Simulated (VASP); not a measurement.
# Si4F (Pm-3m) in VASP: a series of runs

Si4F is run at these levels: PBE; tasks: relaxation of cell and atoms, single point.

Everything below comes from runs of VASP 6.6.1. Logs are shortened: lines on timing, memory, paths and dates and some standing lists are left out, and cuts for length are marked.

### 1 The cell of the first run

Symmetry: Pm-3m, No. 221, cubic system. Conventional cell: a = 4.197 Å, b = 4.197 Å, c = 4.197 Å, α = 90.00°, β = 90.00°, γ = 90.00°. Si (site symmetry m-3m) has 12 Si at 2.97 Å and 8 F at 3.63 Å within 3.9 Å. Within 2.8 Å of Si (site symmetry 4/mmm) lie 2 F at 2.10 Å. Within 2.8 Å of F (site symmetry m-3m) lie 6 Si at 2.10 Å.

The cell was generated, and may not be a known phase.

### 2 Relaxation of cell and atoms, PBE

INCAR reads:

```
PREC = Accurate
ENCUT = 600
EDIFF = 1E-7
ISMEAR = 0
SIGMA = 0.1
LREAL = False
LASPH = True
NELM = 120
ALGO = Normal
ISIF = 3
LWAVE = False
LCHARG = False
GGA = PE
IBRION = 2
NSW = 90
EDIFFG = -0.04
GGA_COMPAT = False
NELMIN = 4
```

KPOINTS reads:

```
regular mesh
0
Gamma
  4 4 4
```

POSCAR reads:

```
Si4F
1.0
    4.1970591700      0.0000000000      0.0000000000
    0.0000000000      4.1970591700      0.0000000000
    0.0000000000      0.0000000000      4.1970591700
Si F
4 1
Direct
    0.0000000000      0.0000000000      0.0000000000
    0.5000000000      0.5000000000      0.0000000000
    0.5000000000      0.0000000000      0.5000000000
    0.0000000000      0.5000000000      0.5000000000
    0.5000000000      0.5000000000      0.5000000000
```

Potentials or basis: VASP PAW PBE potentials, release 64 (Si, F).

The run is started by

```sh
$ cat potpaw_PBE.64/Si/POTCAR potpaw_PBE.64/F/POTCAR > POTCAR
$ mpirun -np 1 vasp_std > vasp.out
```

OUTCAR:

```text
PREC = Accurate
   ENCUT = 600
   EDIFF = 1E-7
   ISMEAR = 0
   LREAL = False
   LASPH = True
   NELM = 120
   ISIF = 3
   GGA = PE
   IBRION = 2
   NSW = 90
   EDIFFG = -0.04
   NELMIN = 4

 ion  position               nearest neighbor table
   1  0.000  0.000  0.000-   2 2.97   3 2.97   4 2.97   3 2.97   4 2.97   2 2.97   4 2.97   4 2.97
                             2 2.97   3 2.97   3 2.97   2 2.97
   2  0.500  0.500  0.000-   5 2.10   5 2.10   4 2.97   1 2.97   3 2.97   4 2.97   3 2.97   1 2.97
                             3 2.97   3 2.97   1 2.97   4 2.97   4 2.97   1 2.97
   3  0.500  0.000  0.500-   5 2.10   5 2.10   4 2.97   1 2.97   1 2.97   2 2.97   2 2.97   4 2.97
                             2 2.97   2 2.97   1 2.97   4 2.97   1 2.97   4 2.97
   4  0.000  0.500  0.500-   5 2.10   5 2.10   3 2.97   1 2.97   1 2.97   2 2.97   1 2.97   3 2.97
                             1 2.97   2 2.97   3 2.97   2 2.97   2 2.97   3 2.97
   5  0.500  0.500  0.500-   2 2.10   3 2.10   4 2.10   2 2.10   3 2.10   4 2.10

  LATTYP: Found a simple cubic cell.
 ALAT       =     4.1970591700

  Lattice vectors:

 A1 = (   4.1970591700,   0.0000000000,   0.0000000000)
 A2 = (   0.0000000000,   4.1970591700,   0.0000000000)
 A3 = (   0.0000000000,   0.0000000000,   4.1970591700)

Analysis of symmetry for initial positions (statically):
=====================================================================
 Subroutine PRICEL returns:
 Original cell was already a primitive cell.

 Routine SETGRP: Setting up the symmetry group for a
 simple cubic supercell.

 Subroutine GETGRP returns: Found 48 space group operations
 (whereof 48 operations were pure point group operations)
 out of a pool of 48 trial point group operations.

The static configuration has the point symmetry O_h .

Analysis of symmetry for dynamics (positions and initial velocities):
=====================================================================
 Subroutine PRICEL returns:
 Original cell was already a primitive cell.

 Routine SETGRP: Setting up the symmetry group for a
 simple cubic supercell.

 Subroutine GETGRP returns: Found 48 space group operations
 (whereof 48 operations were pure point group operations)
 out of a pool of 48 trial point group operations.

The dynamic configuration has the point symmetry O_h .

 Subroutine INISYM returns: Found 48 space group operations
 (whereof 48 operations are pure point group operations),
 and found     1 'primitive' translations

----------------------------------------------------------------------------------------

                                     Primitive cell

  volume of cell :      73.9325

  direct lattice vectors                    reciprocal lattice vectors
     4.197059170  0.000000000  0.000000000     0.238262069  0.000000000  0.000000000
     0.000000000  4.197059170  0.000000000     0.000000000  0.238262069  0.000000000
     0.000000000  0.000000000  4.197059170     0.000000000  0.000000000  0.238262069

  length of vectors
     4.197059170  4.197059170  4.197059170     0.238262069  0.238262069  0.238262069

  position of ions in fractional coordinates (direct lattice)
     0.000000000  0.000000000  0.000000000
     0.500000000  0.500000000  0.000000000
     0.500000000  0.000000000  0.500000000
     0.000000000  0.500000000  0.500000000
     0.500000000  0.500000000  0.500000000

  ion indices of the primitive-cell ions
   primitive index   ion index
                 1           1
                 2           2
                 3           3
                 4           4
                 5           5

----------------------------------------------------------------------------------------

 KPOINTS: regular mesh

Automatic generation of k-mesh.
 Grid dimensions read from file:
 generate k-points for:    4    4    4
[... 73 lines left out ...]
   LORBIT       =      0    0 simple, 1 ext, 2 COOP (PROOUT), +10 PAW based schemes
   GGA     = PE    functional components
   LHFCALC =     F    Hartree Fock is set to
   AEXX    =    0.0000 exact exchange contribution
   IVDW    =     0    specifies the selected vdW correction
   LEPSILON=     F    determine dielectric tensor
   LRPA    =     F    only Hartree local field effects (RPA)
 conjugate gradient relaxation of ions
 non-spin polarized calculation
 Gauss-broadening in eV      SIGMA  =   0.10
  energy-cutoff  :      600.00
  volume of cell :       73.93
 maximum number of plane-waves:      2517
 NGX is ok and might be reduce to    36

--------------------------------------- Ionic step        1  -------------------------------------------

 number of electron      23.0000014 magnetization

 Free energy of the ion-electron system (eV)
  ---------------------------------------------------
  ext. energy  EPLUGINS =         0.00000000
  ---------------------------------------------------
  free energy    TOTEN  =       -20.39534083 eV

  energy without entropy =      -20.37520676  energy(sigma->0) =      -20.38527380

------------------------ aborting loop because EDIFF is reached ----------------------------------------

  FORCE on cell =-STRESS in cart. coord.  units (eV):
  Direction    XX          YY          ZZ          XY          YZ          ZX
  --------------------------------------------------------------------------------------
  -------------------------------------------------------------------------------------
  Total        4.4474199      4.4474199      4.4474199      0.0000000      0.0000000     -0.0000000
  in kB       96.3792284     96.3792284     96.3792284      0.0000000      0.0000000     -0.0000000
  external PRESSURE =      96.3792284 kB  Pullay stress =       0.0000000 kB

 VOLUME and BASIS-vectors are now :
 -----------------------------------------------------------------------------
  energy-cutoff  :      600.00
  volume of cell :       73.93
      direct lattice vectors                 reciprocal lattice vectors
     4.197059170  0.000000000  0.000000000     0.238262069  0.000000000  0.000000000
     0.000000000  4.197059170  0.000000000     0.000000000  0.238262069  0.000000000
     0.000000000  0.000000000  4.197059170     0.000000000  0.000000000  0.238262069

 POSITION                                       TOTAL-FORCE (eV/Angst)
 -----------------------------------------------------------------------------------
      0.00000      0.00000      0.00000         0.000000      0.000000      0.000000
      2.09853      2.09853      0.00000         0.000000      0.000000      0.000000
      2.09853      0.00000      2.09853         0.000000      0.000000      0.000000
      0.00000      2.09853      2.09853         0.000000      0.000000      0.000000
      2.09853      2.09853      2.09853         0.000000      0.000000      0.000000
 -----------------------------------------------------------------------------------
    total drift:                                0.000000      0.000000      0.000000

  FREE ENERGIE OF THE ION-ELECTRON SYSTEM (eV)
  ---------------------------------------------------
  free  energy   TOTEN  =       -20.3953408316 eV

  energy  without entropy=      -20.3752067615  energy(sigma->0) =      -20.38527380

--------------------------------------- Ionic step        2  -------------------------------------------

 number of electron      22.9999982 magnetization

 Free energy of the ion-electron system (eV)
  ---------------------------------------------------
  ext. energy  EPLUGINS =         0.00000000
  ---------------------------------------------------
  free energy    TOTEN  =       -20.69039687 eV

  energy without entropy =      -20.68383213  energy(sigma->0) =      -20.68711450

 E-fermi :   6.7330     XC(G=0): -10.2080

 val. band max:        6.7044907227   @ k =   0.5000   0.5000   0.0000
 cond. band min:       7.1466917762   @ k =   0.2500   0.2500   0.0000
 fundamental gap:      0.4422010535
 Fermi energy:         6.7330269964

 k-point     1 :       0.0000    0.0000    0.0000
  band No.  band energies     occupation
      1     -20.3146      2.00000
      2      -4.0081      2.00000
      3      -2.8048      2.00000
      4      -2.8048      2.00000
      5      -2.8048      2.00000
      6       1.6964      2.00000
      7       1.6964      2.00000
      8       3.0974      2.00000
      9       4.3404      2.00000
     10       4.3404      2.00000
     11       4.3404      2.00000
     12       8.8719      0.00000
     13       8.8719      0.00000
     14       8.8719      0.00000
[... 149 lines left out ...]
      2      -3.6720      2.00000
      3      -3.6720      2.00000
      4      -3.6720      2.00000
      5       0.1475      2.00000
      6       1.8869      2.00000
      7       1.8869      2.00000
      8       1.8869      2.00000
      9       2.6533      2.00000
     10       2.6533      2.00000
     11       2.6533      2.00000
     12       5.0735      2.00000
     13      11.2598      0.00000
     14      11.2598      0.00000
     15      12.3180      0.00000

------------------------ aborting loop because EDIFF is reached ----------------------------------------

  FORCE on cell =-STRESS in cart. coord.  units (eV):
  Direction    XX          YY          ZZ          XY          YZ          ZX
  --------------------------------------------------------------------------------------
  -------------------------------------------------------------------------------------
  Total        0.1231097      0.1231097      0.1231097      0.0000000     -0.0000000     -0.0000000
  in kB        2.3519374      2.3519374      2.3519374      0.0000000     -0.0000000     -0.0000000
  external PRESSURE =       2.3519374 kB  Pullay stress =       0.0000000 kB

 VOLUME and BASIS-vectors are now :
 -----------------------------------------------------------------------------
  energy-cutoff  :      600.00
  volume of cell :       83.86
      direct lattice vectors                 reciprocal lattice vectors
     4.377159463  0.000000000 -0.000000000     0.228458663  0.000000000  0.000000000
     0.000000000  4.377159463  0.000000000    -0.000000000  0.228458663 -0.000000000
    -0.000000000  0.000000000  4.377159463     0.000000000  0.000000000  0.228458663

 POSITION                                       TOTAL-FORCE (eV/Angst)
 -----------------------------------------------------------------------------------
      0.00000      0.00000      0.00000         0.000000     -0.000000      0.000000
      2.18858      2.18858     -0.00000         0.000000     -0.000000      0.000000
      2.18858      0.00000      2.18858         0.000000     -0.000000      0.000000
     -0.00000      2.18858      2.18858         0.000000     -0.000000      0.000000
      2.18858      2.18858      2.18858        -0.000000      0.000000      0.000000
 -----------------------------------------------------------------------------------
    total drift:                                0.000000      0.000000      0.000000

  FREE ENERGIE OF THE ION-ELECTRON SYSTEM (eV)
  ---------------------------------------------------
  free  energy   TOTEN  =       -20.6903968663 eV

  energy  without entropy=      -20.6838321266  energy(sigma->0) =      -20.68711450

 reached required accuracy - stopping structural energy minimisation
```

Wall time 36 s (1 thread of Intel Xeon 8481C, shared host); peak memory 0.2 GiB.

What came out:

| Item | Value |
| --- | --- |
| Free energy | -20.6904 eV |
| Relaxed volume | 16.77 Å³/atom |
| Relaxed cell | a = 4.377 Å, b = 4.377 Å, c = 4.377 Å, α = 90.00°, β = 90.00°, γ = 90.00° |
| Space group after relaxing (to 0.1 Å) | Pm-3m (No. 221) |
| Energy gained by relaxing | 59.0 meV/atom |
| Ionic steps | 2 |
| Pressure after relaxing | 0.2 GPa |
| Band gap on the k mesh | zero (an odd number of electrons rules out a gap without spin polarisation) |

The path:
| step | energy change (eV) | largest force (eV/Å) | pressure (GPa) | volume (Å³) |
| --- | --- | --- | --- | --- |
| 1 | 0.0000 | 0.0000 | 9.64 | 73.93 |
| 2 | -0.2951 | 0.0000 | 0.24 | 83.86 |

Final structure:
```
CELL_PARAMETERS angstrom
4.37716 0.00000 0.00000
0.00000 4.37716 0.00000
0.00000 0.00000 4.37716
ATOMIC_POSITIONS crystal
Si 0.00000 0.00000 0.00000
Si 0.50000 0.50000 0.00000
Si 0.50000 0.00000 0.50000
Si 0.00000 0.50000 0.50000
F 0.50000 0.50000 0.50000
```

Caveat: the k points lie up to 0.36 Å⁻¹ apart in the final cell, too coarse for converged energies and pressures of a metal; an odd number of electrons without spin polarisation forces a metal; a magnetic or distorted state may lie lower.

### 3 Single point, PBE

This run uses another cell than the first one, of 16.79 Å³/atom.

INCAR reads:

```
  PREC = Accurate
  ENCUT = 600
  EDIFF = 1E-6
  ISMEAR = 0
  SIGMA = 0.1
  LREAL = F
  LASPH = T
  NELM = 120
  ALGO = Normal
  ISIF = 2
  LWAVE = F
  LCHARG = F
  GGA = PE
  NBANDS = 20
  GGA_COMPAT = F
```

KPOINTS reads:

```
Automatic mesh
0
Gamma
  8 8 8
```

Changes to POSCAR since step 2:

```diff
@@ -2,5 +2,5 @@
 1.0
-    4.1970591700      0.0000000000      0.0000000000
-    0.0000000000      4.1970591700      0.0000000000
-    0.0000000000      0.0000000000      4.1970591700
+    4.3787333910      0.0000000000      0.0000000000
+    0.0000000000      4.3787333910      0.0000000000
+    0.0000000000      0.0000000000      4.3787333910
 Si F
```

Potentials or basis: VASP PAW PBE potentials, release 64 (Si, F).

The run is started by

```sh
$ cat potpaw_PBE.64/Si/POTCAR potpaw_PBE.64/F/POTCAR > POTCAR
$ mpirun -np 1 vasp_std > vasp.out
```

It took 47 s on 1 thread of Intel Xeon 8481C, shared host; peak memory 0.23 GiB.

The run converged. Its results:

```yaml
Free_energy: -20.4852 eV
Pressure: -0.1 GPa
Band_gap_on_the_k_mesh: zero (an odd number of electrons rules out a gap without spin polarisation)
```

Levels at points of the mesh, in eV from the Fermi level:
| k point | band 8 | band 9 | band 10 | band 11 | band 12 | band 13 | band 14 | band 15 |
| --- | --- | --- | --- | --- | --- | --- | --- | --- |
| (0.00, 0.00, 0.00) | -3.80 | -2.56 | -2.56 | -2.56 | 1.97 | 1.97 | 1.97 | 4.06 |
| (0.50, 0.00, 0.00) | -2.83 | -2.15 | -2.15 | -0.63 | -0.30 | -0.30 | 1.30 | 2.68 |
| (0.50, 0.50, 0.00) | -5.40 | -0.77 | -0.59 | -0.59 | -0.32 | -0.32 | -0.19 | 0.83 |
| (0.50, 0.50, 0.50) | -5.00 | -4.26 | -4.26 | -4.26 | -1.83 | 4.35 | 4.35 | 5.41 |

Caveat: an odd number of electrons without spin polarisation forces a metal; a magnetic or distorted state may lie lower.

The gap in the log of VASP goes by the Fermi energy; the results here count the filled bands.